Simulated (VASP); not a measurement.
Write the native input for VASP 6.6.1 that does the following.

- Task: relaxation of cell and atoms
- Functional: PBE
- Potentials or basis: VASP PAW PBE potentials, release 64 (Sb, Se)
- Cutoff: 500 eV
- k mesh: 3 × 3 × 3
- Occupations: gaussian, width 0.2 eV
- Spin: no spin polarisation
- Dipole correction: no
- Further INCAR settings: ALGO = Normal; EDIFF = 1e-07; IBRION = 2; EDIFFG = -0.08; NSW = 36; ISIF = 3

The structure of SbSe5 lies in POSCAR:

```
SbSe5
1.0
    0.0000000000      4.3780693000      4.3780693000
    4.3780693000      0.0000000000      4.3780693000
    4.3780693000      4.3780693000      0.0000000000
Sb Se
1 5
Direct
    0.5000000000      0.5000000000      0.5000000000
    0.6594598800      0.6594598800      0.6594598800
    0.6594598800      0.6594598800      0.0216203700
    0.6594598800      0.0216203700      0.6594598800
    0.0216203700      0.6594598800      0.6594598800
    0.0000000000      0.0000000000      0.0000000000
```

The cell was generated, and may not be a known phase.

One way to write it, as run:

INCAR

```
SYSTEM = SbSe5
  PREC = Accurate
  ENCUT = 500
  EDIFF = 1E-7
  ISMEAR = 0
  SIGMA = 0.2
  LREAL = .FALSE.
  LASPH = .TRUE.
  NELM = 120
  ALGO = Normal
  ISIF = 3
  LWAVE = .FALSE.
  LCHARG = .FALSE.
  GGA = PE
  IBRION = 2
  NSW = 36
  EDIFFG = -0.08
  GGA_COMPAT = .FALSE.
  NELMIN = 4
```

KPOINTS

```
regular mesh
0
G
  3 3 3
  0 0 0
```

Potentials or basis: VASP PAW PBE potentials, release 64 (Sb, Se).

The run is started by

```bash
$ cat potpaw_PBE.64/Sb/POTCAR potpaw_PBE.64/Se/POTCAR > POTCAR
$ mpirun -np 1 vasp_std > vasp.out
```

Results of the run:

| Quantity | Value |
| --- | --- |
| Relaxed volume | 41.32 Å³/atom |
| Relaxed cell | a = 7.052 Å, b = 7.052 Å, c = 7.052 Å, α = 60.00°, β = 60.00°, γ = 60.00° |
| Space group after relaxing (to 0.1 Å) | F-43m (No. 216) |
| Energy gained by relaxing | 1100.7 meV/atom |
| Ionic steps | 9 |
| Pressure after relaxing | 0.2 GPa |
| Largest force after relaxing | 0.062 eV/Å |
| Band gap on the k mesh | zero (an odd number of electrons rules out a gap without spin polarisation) |

Caveat: the k points lie up to 0.36 Å⁻¹ apart in the final cell, too coarse for converged energies and pressures of a metal; the volume moved by over 15 % at a fixed basis, so the end points are rough; the highest band is partly filled, so the run has too few bands; spin-orbit coupling is left out, which moves the levels of the heavy elements; an odd number of electrons without spin polarisation forces a metal; a magnetic or distorted state may lie lower; the relaxation stopped at a loose force limit of 0.08 eV/Å, so its end isn't a converged minimum.

Wall time 7.9 min on 1 thread of Intel Xeon 8481C, with other jobs on the host, peak memory 0.33 GiB.
